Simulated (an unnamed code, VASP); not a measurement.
# Two plane-wave programs on MgZr2N

```xyz
4
Lattice="2.6944 1.5556 3.4895 -2.6944 1.5556 3.4895 0.0000 -3.1112 3.4895" Properties=species:S:1:pos:R:3 pbc="T T T"
Mg    0.0000    0.0000    5.2342
Zr    0.0000    0.0000    8.5181
Zr    0.0000    0.0000    1.9503
N     0.0000    0.0000    0.0000
```

Alike in both runs: functional PBE; k mesh 12 × 12 × 12; occupations gaussian, width 0.1 eV; no spin polarisation.

The unnamed code relaxed the structure, and its values are those at the end. VASP's run is a single point on that final structure, the one shown.

|  | VASP | unnamed code |
| --- | --- | --- |
| version | VASP 6.6.1 | unnamed code |
| potentials or method | VASP PAW PBE potentials, release 64 (Mg_sv, Zr_sv, N) | scalar-relativistic, plane waves, PAW |
| plane-wave cutoff (eV) | 840 | 420 |
| valence electrons in the cell | 39 | 39 |

```tsv
	VASP	unnamed code	unnamed code less VASP
gap on the k mesh at the Fermi level (eV)	none	none	-
pressure (GPa)	0.0	0.0	-0.02
rms of the force components (eV/Å)	0.016	0.001	-0.0151
```

A gap of «none» marks a metal or a gap that the smearing closes.

Cost of the runs:

- unnamed code: 104 s of wall time on 1 thread of an Arm Neoverse V1, started by `dft run input.yaml --threads 1 --pin off --max-ram 2560MiB --backend cpu --events-out ev --progress --plain --runs-dir out`.

Each time is that of a single run on a shared host, so it is rough. The unnamed code's time covers its whole relaxation, of 5 steps. The unnamed code was a development build.
